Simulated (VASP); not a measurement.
Here is a VASP 6.6.1 calculation.

The input INCAR:

```
SYSTEM = BaCdSbF
PREC     = Accurate       ! precision mode
ENCUT    = 520            ! plane-wave cutoff, eV
EDIFF    = 1E-6           ! SCF threshold, eV
ISMEAR   = -1             ! smearing method
SIGMA    = 0.1            ! smearing width, eV
LREAL    = .False.        ! projectors in reciprocal space
LASPH    = .True.         ! aspherical terms in the spheres
NELM     = 120            ! most SCF steps
ALGO     = Normal         ! electronic algorithm
ISIF     = 2              ! what is computed and relaxed
LWAVE    = .False.        ! write WAVECAR
LCHARG   = .False.        ! write CHGCAR
GGA      = PE             ! functional
NBANDS   = 44             ! bands
GGA_COMPAT= .False.
```

KPOINTS

```
Automatic mesh
0
Gamma
  3 2 3
  0 0 0
```

POSCAR

```
BaCdSbF
1.0
    5.5291270000      0.4245560000      0.4016120000
    1.1072880000      6.3803170000      1.2315340000
    0.3637820000      0.7149530000      4.9743370000
Ba Cd Sb F
2 2 2 2
Direct
    0.0833598780      0.1913447485      0.4574495273
    0.9189195514      0.8760762420      0.1304198334
    0.1552011706      0.6070977729      0.7204587865
    0.6531186138      0.5449548688      0.5985047410
    0.5920315787      0.9322143367      0.6588271689
    0.4484121089      0.5101292597      0.1821763963
    0.2438574553      0.1907425451      0.9150349062
    0.8267521426      0.2724861207      0.9856474333
```

Potentials or basis: VASP PAW PBE potentials, release 64 (Ba_sv, Cd, Sb, F).

Launch:

```sh
$ cat potpaw_PBE.64/Ba_sv/POTCAR potpaw_PBE.64/Cd/POTCAR potpaw_PBE.64/Sb/POTCAR potpaw_PBE.64/F/POTCAR > POTCAR
$ mpirun -np 1 vasp_std > vasp.out
```

**Question.** What does it give for the band gap on the k mesh?

**Answer.** Zero (bands 34 and 35 overlap by 0.15 eV).

**Question.** What does it give for the pressure?

**Answer.** 22.4 GPa.

**Question.** Predict the largest force.

**Answer.** 1.411 eV/Å.

Stress tensor (GPa, compression positive):
```
24.10 -3.86 -0.42
-3.86 22.31  2.79
-0.42  2.79 20.74
```

Caveat: the k points lie up to 0.52 Å⁻¹ apart; spin-orbit coupling is left out, which moves the levels of the heavy elements.

The PBE single point behind this (8 atoms in its input) took 84 s of wall time on one MPI rank of Intel Xeon Platinum 8375C (Ice Lake). The host was shared with other jobs, which can slow a run.
